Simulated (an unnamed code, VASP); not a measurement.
**One calculation of Se, two programs**

```
CELL_PARAMETERS angstrom
-1.40380 1.40380 1.40380
1.40380 -1.40380 1.40380
1.40380 1.40380 -1.40380
ATOMIC_POSITIONS crystal
Se 0.00000 0.00000 0.00000
```

Alike in both runs: task relaxation of cell and atoms; functional r2SCAN; k mesh 22 × 22 × 22; no spin polarisation.

|  | VASP | unnamed code |
| --- | --- | --- |
| version | VASP 6.6.1 | unnamed code |
| potentials or method | VASP PAW PBE potentials, release 64 (Se) | plane waves, PAW |
| plane-wave cutoff (eV) | 600 | 500 |
| occupations | methfessel-paxton of order 1, width 0.15 eV | cold, width 0.15 eV |
| valence electrons in the cell | 6 | 16 |

|  | VASP | unnamed code | unnamed code less VASP |
| --- | --- | --- | --- |
| relaxed volume (Å³/atom) | 20.20 | 20.23 | +0.027 |
| relaxed length of the cell vector where the two differ most in proportion (Å) | 2.972 | 2.973 | +0.0013 |

VASP's potentials were made for PBE, not for r2SCAN. VASP's potentials hold 6 valence electrons a cell and the unnamed code's 16, so a difference there can come from the potentials and not from the codes.

Noted on VASP's run: the volume moved by over 15 %.

How long it took:

|  | VASP | unnamed code |
| --- | --- | --- |
| wall time | not given | 67 s |
| run on | 1 core | 1 thread |
| processor | Intel Xeon Platinum 8259CL (Skylake/Cascade Lake) | Arm Neoverse V1 |
| launch command | `mpirun -np 1 vasp_std > vasp.out` | not recorded |

Each time is that of a single run on a shared host, so it is rough. The unnamed code's time covers its whole relaxation, of 10 steps. The unnamed code was a development build.
